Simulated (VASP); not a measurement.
# Y3As2 (an interface model) in VASP: relaxation of the atoms with PBE

Aim: the relaxation of the atoms of Y3As2 (an interface model) with PBE.

Program: VASP 6.6.1. These are calculated values, not measurements. Logs are shortened: lines on timing, memory, paths and dates and some standing lists are left out, and cuts for length are marked.

## Step 1: The cell of the first run

The cell holds layers of an interface, 5 atoms: a = 3.605 Å, b = 3.605 Å, c = 24.297 Å, α = 90.00°, β = 90.00°, γ = 120.00°.

## Step 2: Relaxation of the atoms, PBE

The input, INCAR:

```
SYSTEM = Y3As2
  PREC = Accurate
  ENCUT = 450
  EDIFF = 1E-7
  ISMEAR = 1
  SIGMA = 0.1
  LREAL = .False.
  LASPH = .True.
  NELM = 120
  ALGO = Normal
  ISIF = 2
  LWAVE = .False.
  LCHARG = .False.
  LDIPOL = .True.
  IDIPOL = 3
  DIPOL = 0.5 0.5 0.511
  GGA = PE
  IBRION = 2
  NSW = 80
  EDIFFG = -0.02
  GGA_COMPAT = .False.
  NELMIN = 4
  NELMDL = -8
```

The input, KPOINTS:

```
regular mesh
0
Gamma
  12 12 1
  0 0 0
```

The input, POSCAR:

```
Y3As2
1.0
    3.6048451667      0.0000000000      0.0000000000
   -1.8024225834      3.1218874911      0.0000000000
    0.0000000000      0.0000000000     24.2968881219
Y As
3 2
Selective dynamics
Direct
    0.6666666667      0.3333333333      0.2881027383  F F F
    0.3333333333      0.6666666667      0.4024982579  T T T
    0.6666666667      0.3333333333      0.5207810880  T T T
    0.6666666667      0.3333333333      0.6427272741  T T T
    0.0000000000      1.0000000000      0.7000837974  T T T
```

Potentials or basis: VASP PAW PBE potentials, release 64 (Y_sv, As).

Started as:

```console
$ cat potpaw_PBE.64/Y_sv/POTCAR potpaw_PBE.64/As/POTCAR > POTCAR
$ mpirun -np 1 vasp_std > vasp.out
```

OUTCAR:

```text
SYSTEM = Y3As2
   PREC = Accurate
   ENCUT = 450
   EDIFF = 1E-7
   ISMEAR = 1
   LREAL = .False.
   LASPH = .True.
   NELM = 120
   ISIF = 2
   GGA = PE
   IBRION = 2
   NSW = 80
   EDIFFG = -0.02
   NELMIN = 4
   NELMDL = -8

 ion  position               nearest neighbor table
   1  0.667  0.333  0.288-   2 3.47   2 3.47   2 3.47
   2  0.333  0.667  0.402-   1 3.47   1 3.47   1 3.47   3 3.55   3 3.55   3 3.55
   3  0.667  0.333  0.521-   4 2.96   2 3.55   2 3.55   2 3.55
   4  0.667  0.333  0.643-   5 2.50   5 2.50   5 2.50   3 2.96
   5  0.000  0.000  0.700-   4 2.50   4 2.50   4 2.50

  LATTYP: Found a hexagonal cell.
 ALAT       =     3.6048451667
 C/A-ratio  =     6.7400642741

  Lattice vectors:

 A1 = (   3.6048451667,   0.0000000000,   0.0000000000)
 A2 = (  -1.8024225834,   3.1218874911,   0.0000000000)
 A3 = (   0.0000000000,   0.0000000000,  24.2968881219)

Analysis of symmetry for initial positions (statically):
=====================================================================
 Subroutine PRICEL returns:
 Original cell was already a primitive cell.

 Routine SETGRP: Setting up the symmetry group for a
 hexagonal supercell.

 Subroutine GETGRP returns: Found  6 space group operations
 (whereof  6 operations were pure point group operations)
 out of a pool of 24 trial point group operations.

The static configuration has the point symmetry C_3v.

Analysis of symmetry for dynamics (positions and initial velocities):
=====================================================================
 Subroutine PRICEL returns:
 Original cell was already a primitive cell.

 Routine SETGRP: Setting up the symmetry group for a
 hexagonal supercell.

 Subroutine GETGRP returns: Found  6 space group operations
 (whereof  6 operations were pure point group operations)
 out of a pool of 24 trial point group operations.

The dynamic configuration has the point symmetry C_3v.

Analysis of constrained symmetry for selective dynamics:
=====================================================================
 Subroutine PRICEL returns:
 Original cell was already a primitive cell.

 Routine SETGRP: Setting up the symmetry group for a
 hexagonal supercell.

 Subroutine GETGRP returns: Found  6 space group operations
 (whereof  6 operations were pure point group operations)
 out of a pool of 24 trial point group operations.

The constrained configuration has the point symmetry C_3v.

 Subroutine INISYM returns: Found  6 space group operations
 (whereof  6 operations are pure point group operations),
 and found     1 'primitive' translations

----------------------------------------------------------------------------------------

                                     Primitive cell

  volume of cell :     273.4353

  direct lattice vectors                    reciprocal lattice vectors
     3.604845167  0.000000000  0.000000000     0.277404425  0.160159519  0.000000000
    -1.802422583  3.121887491  0.000000000     0.000000000  0.320319039  0.000000000
     0.000000000  0.000000000 24.296888122     0.000000000  0.000000000  0.041157534

  length of vectors
     3.604845167  3.604845167 24.296888122     0.320319039  0.320319039  0.041157534

  position of ions in fractional coordinates (direct lattice)
     0.666666667  0.333333333  0.288102738
     0.333333333  0.666666667  0.402498258
     0.666666667  0.333333333  0.520781088
     0.666666667  0.333333333  0.642727274
     0.000000000  0.000000000  0.700083797

  ion indices of the primitive-cell ions
   primitive index   ion index
                 1           1
                 2           2
                 3           3
                 4           4
                 5           5

----------------------------------------------------------------------------------------

 KPOINTS: regular mesh

Automatic generation of k-mesh.
 Grid dimensions read from file:
 generate k-points for:   12   12    1

 Generating k-lattice:

  Cartesian coordinates                     Fractional coordinates (reciprocal lattice)
     0.023117035  0.013346627  0.000000000     0.083333333  0.000000000  0.000000000
     0.000000000  0.026693253  0.000000000     0.000000000  0.083333333  0.000000000
     0.000000000  0.000000000  0.041157534     0.000000000  0.000000000  1.000000000

  Length of vectors
     0.026693253  0.026693253  0.041157534

  Shift w.r.t. Gamma in fractional coordinates (k-lattice)
     0.000000000  0.000000000  0.000000000

 Subroutine IBZKPT returns following result:
 ===========================================

 Found     19 irreducible k-points:

 Following reciprocal coordinates:
            Coordinates               Weight
  0.000000  0.000000  0.000000      1.000000
  0.083333 -0.000000  0.000000      6.000000
  0.166667 -0.000000  0.000000      6.000000
  0.250000 -0.000000  0.000000      6.000000
  0.333333 -0.000000  0.000000      6.000000
  0.416667 -0.000000  0.000000      6.000000
[... 11 lines left out ...]
  0.333333  0.250000  0.000000     12.000000
  0.333333  0.333333  0.000000      2.000000
   k-points           NKPTS =     19   k-points in BZ     NKDIM =     19   number of bands    NBANDS=     25
   number of dos      NEDOS =    301   number of ions     NIONS =      5
   total plane-waves  NPLWV = 131712
   dimension x,y,z NGX =    28 NGY =   28 NGZ =  168
   dimension x,y,z NGXF=    56 NGYF=   56 NGZF=  336
   ions per type =               3   2
   NGX,Y,Z   is equivalent  to a cutoff of  12.91, 12.91, 11.50 a.u.
   NGXF,Y,Z  is equivalent  to a cutoff of  25.83, 25.83, 22.99 a.u.
 SYSTEM =  Y3As2
   PREC   = accura    normal or accurate (medium, high low for compatibility)
   ISTART =      0    job   : 0-new  1-cont  2-samecut
   ICHARG =      2    charge: 1-file 2-atom 10-const
   ISPIN  =      1    spin polarized calculation?
   LNONCOLLINEAR =      F non collinear calculations
   LSORBIT =      F    spin-orbit coupling
   LASPH  =      T    aspherical Exc in radial PAW
   ENCUT  =  450.0 eV  33.07 Ry    5.75 a.u.   6.24  6.24 42.03*2*pi/ulx,y,z
   NELM   =    120;   NELMIN=  4; NELMDL= -8     # of ELM steps
   EDIFF  = 0.1E-06   stopping-criterion for ELM
   LREAL  =      F    real-space projection
   EDIFFG = -.2E-01   stopping-criterion for IOM
   NSW    =     80    number of steps for IOM
   IBRION =      2    ionic relax: 0-MD 1-quasi-New 2-CG
   NFREE  =      1    steps in history (QN), initial steepest desc. (CG)
   ISIF   =      2    stress and relaxation
   ISYM   =      2    0-nonsym 1-usesym 2-fastsym
   POTIM  = 0.5000    time-step for ionic-motion
   TEBEG  =    0.0;   TEEND  =   0.0 temperature during run
   PSTRESS=    0.0 pullay stress
   NELECT =      43.0000    total number of electrons
   NUPDOWN=      -1.0000    fix difference up-down
   EMIN   =  10.00;   EMAX   =-10.00  energy-range for DOS
   EFERMI =   0.00;   METHOD = LEGACY
   ISMEAR =     1;   SIGMA  =   0.10  broadening in eV -4-tet -1-fermi 0-gaus
   EFERMI_NEDOS =   21; number of points for ismear=-14 and -15
   IALGO  =     38    algorithm
   IMIX   =      4    mixing-type and parameters
     AMIX     =   0.40;   BMIX     =  1.00
     AMIX_MAG =   1.60;   BMIX_MAG =  1.00
  volume/ion in A,a.u.               =      54.69       369.05
  Fermi-wavevector in a.u.,A,eV,Ry     =   0.883648  1.669853 10.623897  0.780834
  Thomas-Fermi vector in A             =   2.004443
   LORBIT       =      0    0 simple, 1 ext, 2 COOP (PROOUT), +10 PAW based schemes
   GGA     = PE    functional components
   LHFCALC =     F    Hartree Fock is set to
   AEXX    =    0.0000 exact exchange contribution
   IVDW    =     0    specifies the selected vdW correction
   LEPSILON=     F    determine dielectric tensor
   LRPA    =     F    only Hartree local field effects (RPA)
 conjugate gradient relaxation of ions
 non-spin polarized calculation
 Methfessel and Paxton  Order N= 1 SIGMA  =   0.10
  energy-cutoff  :      450.00
  volume of cell :      273.44
 maximum number of plane-waves:      5965
 NGX is ok and might be reduce to    28
   NGX = 13   NGY = 13   NGZ = 85

 dipolmoment           0.000000      0.000000     -0.001648 electrons x Angstroem

--------------------------------------- Ionic step        1  -------------------------------------------

 number of electron      43.0000001 magnetization

 Free energy of the ion-electron system (eV)
  ---------------------------------------------------
  ext. energy  EPLUGINS =         0.00000000
  ---------------------------------------------------
  free energy    TOTEN  =       -27.80595319 eV

  energy without entropy =      -27.81433556  energy(sigma->0) =      -27.80874732

------------------------ aborting loop because EDIFF is reached ----------------------------------------

  FORCE on cell =-STRESS in cart. coord.  units (eV):
  Direction    XX          YY          ZZ          XY          YZ          ZX
  --------------------------------------------------------------------------------------
  -------------------------------------------------------------------------------------
  Total        0.1544412      0.1544412      0.2969803     -0.0000000     -0.0000000     -0.0000000
  in kB        0.9049391      0.9049391      1.7401383     -0.0000000     -0.0000000     -0.0000000
  external PRESSURE =       1.1833388 kB  Pullay stress =       0.0000000 kB
[... 141 lines left out ...]
  energy  without entropy=      -27.8148725188  energy(sigma->0) =      -27.80935151

--------------------------------------- Ionic step        5  -------------------------------------------

 number of electron      43.0000001 magnetization

 dipolmoment           0.000000      0.000000      0.063845 electrons x Angstroem

 Free energy of the ion-electron system (eV)
  ---------------------------------------------------
  ext. energy  EPLUGINS =         0.00000000
  ---------------------------------------------------
  free energy    TOTEN  =       -27.80670869 eV

  energy without entropy =      -27.81486114  energy(sigma->0) =      -27.80942617

 E-fermi :   0.2255     XC(G=0):  -5.6266

 val. band max:        0.1954312048   @ k =   0.3333   0.2500   0.0000
 cond. band min:       0.2274869180   @ k =   0.2500  -0.0000   0.0000
 fundamental gap:      0.0320557132
 Fermi energy:         0.2255411652

 k-point     1 :       0.0000    0.0000    0.0000
  band No.  band energies     occupation
      1     -42.8078      2.00000
      2     -42.6256      2.00000
      3     -42.1834      2.00000
      4     -22.8984      2.00000
      5     -22.6817      2.00000
      6     -22.5586      2.00000
[... 521 lines left out ...]
     24       0.6065     -0.00000
     25       0.7457     -0.00000

------------------------ aborting loop because EDIFF is reached ----------------------------------------

 vacuum level on the upper side and lower side of the slab       (xc-potential included)         0.391        -0.715

  FORCE on cell =-STRESS in cart. coord.  units (eV):
  Direction    XX          YY          ZZ          XY          YZ          ZX
  --------------------------------------------------------------------------------------
  -------------------------------------------------------------------------------------
  Total        0.1193821      0.1193821      0.1404312     -0.0000000     -0.0000000     -0.0000000
  in kB        0.6995120      0.6995120      0.8228479     -0.0000000     -0.0000000     -0.0000000
  external PRESSURE =       0.7406240 kB  Pullay stress =       0.0000000 kB

 VOLUME and BASIS-vectors are now :
 -----------------------------------------------------------------------------
  energy-cutoff  :      450.00
  volume of cell :      273.44
      direct lattice vectors                 reciprocal lattice vectors
     3.604845167  0.000000000  0.000000000     0.277404425  0.160159519  0.000000000
    -1.802422583  3.121887491  0.000000000     0.000000000  0.320319039  0.000000000
     0.000000000  0.000000000 24.296888122     0.000000000  0.000000000  0.041157534
[... 11 lines left out ...]
  FREE ENERGIE OF THE ION-ELECTRON SYSTEM (eV)
  ---------------------------------------------------
  free  energy   TOTEN  =       -27.8067086864 eV

  energy  without entropy=      -27.8148611410  energy(sigma->0) =      -27.80942617

 reached required accuracy - stopping structural energy minimisation

 vacuum level on the upper side and lower side of the slab         4.336         3.202
```

Wall time 39 min (1 thread of Intel Xeon 8259CL, shared host); peak memory 0.45 GiB.

Results:

```
Free energy               : -27.8067 eV
Energy gained by relaxing : 0.2 meV/atom
Ionic steps               : 5
Band gap on the k mesh    : zero (an odd number of electrons rules out a gap without spin polarisation)
```

The path:
| step | energy change (eV) | largest force on free atoms (eV/Å) | pressure (GPa) |
| --- | --- | --- | --- |
| 1 | 0.0000 | 0.0951 | 0.12 |
| 2 | -0.0004 | 0.0444 | 0.08 |
| 3 | -0.0005 | 0.0506 | 0.07 |
| 4 | -0.0006 | 0.0359 | 0.07 |
| 5 | -0.0008 | 0.0132 | 0.07 |

Final structure:
```xyz
5
Lattice="3.6048 0.0000 0.0000 -1.8024 3.1219 0.0000 0.0000 0.0000 24.2969" Properties=species:S:1:pos:R:3 pbc="T T T"
Y     1.8024    1.0406    7.0000
Y     0.0000    2.0813    9.7840
Y     1.8024    1.0406   12.6422
As    1.8024    1.0406   15.6180
As    0.0000    0.0000   17.0191
```

The gap in the log of VASP goes by the Fermi energy; the results here count the filled bands.